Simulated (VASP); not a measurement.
Runs of VASP 6.6.1 on RbZnCl3. The structure is that of space group Pm-3m (No. 221), or close to it. The cells are those of the table. 

```csv
level,cell,k mesh,cutoff (eV),gap on the mesh (eV),pressure (GPa)
r2SCAN,"a = 5.035 Å, 5 atoms",4 × 4 × 4,550,1.98,(a)
r2SCAN,"a = 4.888 Å, 5 atoms",4 × 4 × 4,550,2.30,1.4
r2SCAN,"a = 4.938 Å, 5 atoms",4 × 4 × 4,550,2.19,0.1
r2SCAN,"a = 4.938 Å, 5 atoms",6 × 6 × 6,520,2.19,0.1
PBE,"a = 4.938 Å, 5 atoms",6 × 6 × 6,520,(b),1.7
```

Alike in all rows: task single point; potentials or basis VASP PAW PBE potentials, release 64 (Rb_sv, Zn, Cl); no spin polarisation; smearing gaussian 0.01 eV.

Estimate the missing entries.

(a) -2.1; (b) 1.54.

Caveats: the PAW data sets were made with another functional, which shifts forces and pressure a little (at least some runs).

A k mesh can miss the band edges, and the runs leave out spin-orbit coupling on Rb.

Wall times with 5 atoms in the input: PBE single point, 1.7 min; r2SCAN single point (4 runs), 1.9 to 7.2 min each. They ran on one MPI rank of various AMD EPYC and Intel Xeon processors. Each time covers all that its run computed. The hosts were shared with other jobs.
